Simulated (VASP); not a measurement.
# Cr (Im-3m) in VASP: relaxation of cell and atoms with PBEsol

Aim: the relaxation of cell and atoms of Cr with PBEsol.

All numbers are computed with VASP 6.6.1; they aren't measurements. Logs are shortened: lines on timing, memory, paths and dates and some standing lists are left out, and cuts for length are marked.

## 1. The cell of the first run

It takes space group Im-3m (No. 229, cubic). The conventional cell has a = 2.880 Å, b = 2.880 Å, c = 2.880 Å, α = 90.00°, β = 90.00°, γ = 90.00°. Cr (site symmetry m-3m) has 14 Cr at 2.49 to 2.88 Å within 3.3 Å.

## 2. Relaxation of cell and atoms, PBEsol, target pressure 50 GPa, at which the enthalpy is minimised

Input file INCAR:

```
PREC = Accurate
ENCUT = 600
EDIFF = 1E-7
ISMEAR = 0
SIGMA = 0.1
LREAL = F
LASPH = T
NELM = 100
ALGO = Fast
ISIF = 3
LWAVE = F
LCHARG = F
GGA = PS
IBRION = 2
NSW = 80
EDIFFG = -0.003
PSTRESS = 500.0
```

Input file KPOINTS:

```
regular mesh
0
Gamma
  38 38 38
```

Input file POSCAR:

```
Cr
1.0
    2.8800000000      0.0000000000      0.0000000000
    0.0000000000      2.8800000000      0.0000000000
    0.0000000000      0.0000000000      2.8800000000
Cr
2
Direct
    0.0000000000      0.0000000000      0.0000000000
    0.5000000000      0.5000000000      0.5000000000
```

Potentials or basis: VASP PAW PBE potentials, release 64 (Cr_pv).

The run is started by

```console
> cat potpaw_PBE.64/Cr_pv/POTCAR > POTCAR
> mpirun -np 1 vasp_std > vasp.out
```

OUTCAR:

```text
PREC = Accurate
   ENCUT = 600
   EDIFF = 1E-7
   ISMEAR = 0
   LREAL = F
   LASPH = T
   NELM = 100
   ISIF = 3
   GGA = PS
   IBRION = 2
   NSW = 80
   EDIFFG = -0.003
   PSTRESS = 500.0

 ion  position               nearest neighbor table
   1  0.000  0.000  0.000-   2 2.49   2 2.49   2 2.49   2 2.49   2 2.49   2 2.49   2 2.49   2 2.49

   2  0.500  0.500  0.500-   1 2.49   1 2.49   1 2.49   1 2.49   1 2.49   1 2.49   1 2.49   1 2.49

  LATTYP: Found a simple cubic cell.
 ALAT       =     2.8800000000

  Lattice vectors:

 A1 = (   2.8800000000,   0.0000000000,   0.0000000000)
 A2 = (   0.0000000000,   2.8800000000,   0.0000000000)
 A3 = (   0.0000000000,   0.0000000000,   2.8800000000)

Analysis of symmetry for initial positions (statically):
=====================================================================
 Subroutine PRICEL returns following result:

  LATTYP: Found a body centered cubic cell.
 ALAT       =     2.8800000000

  Lattice vectors:

 A1 = (   1.4400000000,   1.4400000000,  -1.4400000000)
 A2 = (  -1.4400000000,   1.4400000000,   1.4400000000)
 A3 = (   1.4400000000,  -1.4400000000,   1.4400000000)

   2 primitive cells build up your supercell.

 Routine SETGRP: Setting up the symmetry group for a
 simple cubic supercell.

 Subroutine GETGRP returns: Found 48 space group operations
 (whereof 48 operations were pure point group operations)
 out of a pool of 48 trial point group operations.

The static configuration has the point symmetry O_h .

Analysis of symmetry for dynamics (positions and initial velocities):
=====================================================================
 Subroutine PRICEL returns following result:

  LATTYP: Found a body centered cubic cell.
 ALAT       =     2.8800000000

  Lattice vectors:

 A1 = (   1.4400000000,   1.4400000000,  -1.4400000000)
 A2 = (  -1.4400000000,   1.4400000000,   1.4400000000)
 A3 = (   1.4400000000,  -1.4400000000,   1.4400000000)

   2 primitive cells build up your supercell.

 Routine SETGRP: Setting up the symmetry group for a
 simple cubic supercell.

 Subroutine GETGRP returns: Found 48 space group operations
 (whereof 48 operations were pure point group operations)
 out of a pool of 48 trial point group operations.

The dynamic configuration has the point symmetry O_h .

 Subroutine INISYM returns: Found 48 space group operations
 (whereof 48 operations are pure point group operations),
 and found     2 'primitive' translations

----------------------------------------------------------------------------------------

                                     Primitive cell

  volume of cell :      11.9439

  direct lattice vectors                    reciprocal lattice vectors
     1.440000000  1.440000000 -1.440000000     0.347222222  0.347222222  0.000000000
    -1.440000000  1.440000000  1.440000000     0.000000000  0.347222222  0.347222222
     1.440000000 -1.440000000  1.440000000     0.347222222  0.000000000  0.347222222

  length of vectors
     2.494153163  2.494153163  2.494153163     0.491046376  0.491046376  0.491046376

  position of ions in fractional coordinates (direct lattice)
     0.000000000  0.000000000  0.000000000

  ion indices of the primitive-cell ions
   primitive index   ion index
                 1           1

----------------------------------------------------------------------------------------

 KPOINTS: regular mesh

Automatic generation of k-mesh.
 Grid dimensions read from file:
 generate k-points for:   38   38   38

 Generating k-lattice:

  Cartesian coordinates                     Fractional coordinates (reciprocal lattice)
     0.009137427  0.000000000  0.000000000     0.026315789  0.000000000  0.000000000
     0.000000000  0.009137427  0.000000000     0.000000000  0.026315789  0.000000000
     0.000000000  0.000000000  0.009137427     0.000000000  0.000000000  0.026315789

  Length of vectors
     0.009137427  0.009137427  0.009137427

  Shift w.r.t. Gamma in fractional coordinates (k-lattice)
     0.000000000  0.000000000  0.000000000

 Subroutine IBZKPT returns following result:
 ===========================================

 Found   1540 irreducible k-points:

 Following reciprocal coordinates:
            Coordinates               Weight
  0.000000  0.000000  0.000000      1.000000
  0.026316  0.000000  0.000000      6.000000
  0.052632  0.000000  0.000000      6.000000
  0.078947  0.000000  0.000000      6.000000
  0.105263  0.000000  0.000000      6.000000
  0.131579  0.000000  0.000000      6.000000
[... 16 lines left out ...]
  0.078947  0.026316  0.000000     24.000000
  0.105263  0.026316  0.000000     24.000000
 [... further k-points ...]
   k-points           NKPTS =   1540   k-points in BZ     NKDIM =   1540   number of bands    NBANDS=     16
   number of dos      NEDOS =    301   number of ions     NIONS =      2
   total plane-waves  NPLWV =  13824
   dimension x,y,z NGX =    24 NGY =   24 NGZ =   24
   dimension x,y,z NGXF=    48 NGYF=   48 NGZF=   48
   ions per type =               2
   NGX,Y,Z   is equivalent  to a cutoff of  13.85, 13.85, 13.85 a.u.
   NGXF,Y,Z  is equivalent  to a cutoff of  27.71, 27.71, 27.71 a.u.
 SYSTEM =  unknown system
   PREC   = accura    normal or accurate (medium, high low for compatibility)
   ISTART =      0    job   : 0-new  1-cont  2-samecut
   ICHARG =      2    charge: 1-file 2-atom 10-const
   ISPIN  =      1    spin polarized calculation?
   LNONCOLLINEAR =      F non collinear calculations
   LSORBIT =      F    spin-orbit coupling
   LASPH  =      T    aspherical Exc in radial PAW
   ENCUT  =  600.0 eV  44.10 Ry    6.64 a.u.   5.75  5.75  5.75*2*pi/ulx,y,z
   NELM   =    100;   NELMIN=  2; NELMDL= -5     # of ELM steps
   EDIFF  = 0.1E-06   stopping-criterion for ELM
   LREAL  =      F    real-space projection
   EDIFFG = -.3E-02   stopping-criterion for IOM
   NSW    =     80    number of steps for IOM
   IBRION =      2    ionic relax: 0-MD 1-quasi-New 2-CG
   NFREE  =      1    steps in history (QN), initial steepest desc. (CG)
   ISIF   =      3    stress and relaxation
   ISYM   =      2    0-nonsym 1-usesym 2-fastsym
   POTIM  = 0.5000    time-step for ionic-motion
   TEBEG  =    0.0;   TEEND  =   0.0 temperature during run
   PSTRESS=  500.0 pullay stress
   NELECT =      24.0000    total number of electrons
   NUPDOWN=      -1.0000    fix difference up-down
   EMIN   =  10.00;   EMAX   =-10.00  energy-range for DOS
   EFERMI =   0.00;   METHOD = LEGACY
   ISMEAR =     0;   SIGMA  =   0.10  broadening in eV -4-tet -1-fermi 0-gaus
   EFERMI_NEDOS =   21; number of points for ismear=-14 and -15
   IALGO  =     68    algorithm
   IMIX   =      4    mixing-type and parameters
     AMIX     =   0.40;   BMIX     =  1.00
     AMIX_MAG =   1.60;   BMIX_MAG =  1.00
  volume/ion in A,a.u.               =      11.94        80.60
  Fermi-wavevector in a.u.,A,eV,Ry     =   1.639656  3.098501 36.578882  2.688472
  Thomas-Fermi vector in A             =   2.730425
   LORBIT       =      0    0 simple, 1 ext, 2 COOP (PROOUT), +10 PAW based schemes
   GGA     = PS    functional components
   LHFCALC =     F    Hartree Fock is set to
   AEXX    =    0.0000 exact exchange contribution
   IVDW    =     0    specifies the selected vdW correction
   LEPSILON=     F    determine dielectric tensor
   LRPA    =     F    only Hartree local field effects (RPA)
 conjugate gradient relaxation of ions
 non-spin polarized calculation
 RMM-DIIS sequential band-by-band and
 Gauss-broadening in eV      SIGMA  =   0.10
  energy-cutoff  :      600.00
  volume of cell :       23.89
 maximum number of plane-waves:       840
 NGX is ok and might be reduce to    24

--------------------------------------- Ionic step        1  -------------------------------------------

 number of electron      23.9999979 magnetization

 Free energy of the ion-electron system (eV)
  ---------------------------------------------------
  ext. energy  EPLUGINS =         0.00000000
  ---------------------------------------------------
  free energy    TOTEN  =       -20.39461594 eV

  energy without entropy =      -20.38748344  energy(sigma->0) =      -20.39104969

------------------------ aborting loop because EDIFF is reached ----------------------------------------

  FORCE on cell =-STRESS in cart. coord.  units (eV):
  Direction    XX          YY          ZZ          XY          YZ          ZX
  --------------------------------------------------------------------------------------
  -------------------------------------------------------------------------------------
  Total       -2.5923972     -2.5923972     -2.5923972     -0.0000000      0.0000000      0.0000000
  in kB     -173.8740062   -173.8740062   -173.8740062     -0.0000000      0.0000000      0.0000000
  external PRESSURE =    -673.8740062 kB  Pullay stress =     500.0000000 kB
[... 97 lines left out ...]
  energy  without entropy=      -20.3005090728  energy(sigma->0) =      -20.30367995

  enthalpy is  TOTEN    =       -13.9255582421 eV   P V=        6.3812925895

[... ionic steps 4 to 14 ...]

--------------------------------------- Ionic step       15  -------------------------------------------

 number of electron      23.9999996 magnetization

------------------------ aborting loop because EDIFF is reached ----------------------------------------
[... 71 lines left out ...]
--------------------------------------- Ionic step       17  -------------------------------------------

 number of electron      23.9999996 magnetization

 Free energy of the ion-electron system (eV)
  ---------------------------------------------------
  ext. energy  EPLUGINS =         0.00000000
  ---------------------------------------------------
  free energy    TOTEN  =       -20.10516997 eV

  energy without entropy =      -20.09897668  energy(sigma->0) =      -20.10207333

 E-fermi :  13.4917     XC(G=0): -14.8681

 val. band max:       13.4916476273   @ k =   0.3158   0.0789   0.0789
 cond. band min:      13.4938841200   @ k =   0.3158   0.1053   0.0263
 fundamental gap:      0.0022364927
 Fermi energy:        13.4917205260

 k-point     1 :       0.0000    0.0000    0.0000
  band No.  band energies     occupation
      1     -29.8984      2.00000
      2     -29.8984      2.00000
      3     -29.8984      2.00000
      4     -28.8480      2.00000
      5     -28.8480      2.00000
      6     -28.8480      2.00000
[... 433 lines left out ...]
      3     -29.8591      2.00000
      4     -28.9248      2.00000
      5     -28.8763      2.00000
      6     -28.8679      2.00000
[... 8 lines left out ...]
     15      16.1147      0.00000
     16      16.1596      0.00000

 [... further k-points ...]

------------------------ aborting loop because EDIFF is reached ----------------------------------------

  FORCE on cell =-STRESS in cart. coord.  units (eV):
  Direction    XX          YY          ZZ          XY          YZ          ZX
  --------------------------------------------------------------------------------------
  -------------------------------------------------------------------------------------
  Total        6.0762371      6.0762371      6.0762371     -0.0000000      0.0000000      0.0000000
  in kB      499.9898050    499.9898050    499.9898050     -0.0000000      0.0000000      0.0000000
  external PRESSURE =      -0.0101950 kB  Pullay stress =     500.0000000 kB
[... 21 lines left out ...]
  energy  without entropy=      -20.0989766817  energy(sigma->0) =      -20.10207333

  enthalpy is  TOTEN    =       -14.0288089695 eV   P V=        6.0763610022

 reached required accuracy - stopping structural energy minimisation
```

Run time: 2.2 h. Hardware: 1 thread of Oxide Virtual Turin-like, shared host; peak memory 0.72 GiB.

Results:

```yaml
Free_energy: -20.1052 eV
Relaxed_volume: 9.74 Å³/atom
Relaxed_cell: a = 2.690 Å, b = 2.690 Å, c = 2.690 Å, α = 90.00°, β = 90.00°, γ = 90.00°
Space_group_after_relaxing_to_0.1_Å: Im-3m (No. 229)
Energy_change_on_relaxing_the_run_minimises_the_enthalpy: +144.7 meV/atom
Ionic_steps: 17
Pressure_after_relaxing: 50.0 GPa
Band_gap_on_the_k_mesh: zero (bands 12 and 13 overlap by 1.98 eV)
```

Step by step:
| step | energy change (eV) | largest force (eV/Å) | pressure (GPa) | volume (Å³) |
| --- | --- | --- | --- | --- |
| 1 | 0.0000 | 0.0000 | -17.39 | 23.89 |
| 2 | 19.7634 | 0.0000 | 1029.14 | 10.39 |
| 3 | 0.0878 | 0.0000 | 28.57 | 20.45 |
| 4 | 0.1593 | 0.0000 | 39.03 | 19.94 |
| 5 | 0.2949 | 0.0000 | 50.37 | 19.45 |
| 6 | 0.2694 | 0.0000 | 48.43 | 19.54 |
| 7 | 0.2707 | 0.0000 | 48.55 | 19.53 |
| 8 | 0.2747 | 0.0000 | 48.86 | 19.52 |
| 9 | 0.2747 | 0.0000 | 48.83 | 19.52 |
| 10 | 0.2749 | 0.0000 | 48.87 | 19.52 |
| 11 | 0.2752 | 0.0000 | 48.92 | 19.52 |
| 12 | 0.2759 | 0.0000 | 48.89 | 19.51 |
| 13 | 0.2773 | 0.0000 | 49.08 | 19.51 |
| 14 | 0.2800 | 0.0000 | 49.27 | 19.50 |
| 15 | 0.2854 | 0.0000 | 49.69 | 19.48 |
| 16 | 0.2964 | 0.0000 | 50.54 | 19.45 |
| 17 | 0.2894 | 0.0000 | 50.00 | 19.47 |

Final structure:
```yaml
crystal:
  lattice:
    - [2.69026, 0.00000, 0.00000]
    - [0.00000, 2.69026, 0.00000]
    - [0.00000, 0.00000, 2.69026]
  atoms:
    - { symbol: Cr, position: [0.00000, 0.00000, 0.00000] }
    - { symbol: Cr, position: [0.50000, 0.50000, 0.50000] }
```

Caveat: the cell is relaxed towards a set pressure, so the run minimises the enthalpy, not the energy; the volume moved by over 15 % at a fixed basis, so the end points are rough; the PAW data sets were made with another functional, which shifts forces and pressure a little; the run has no spin polarisation.
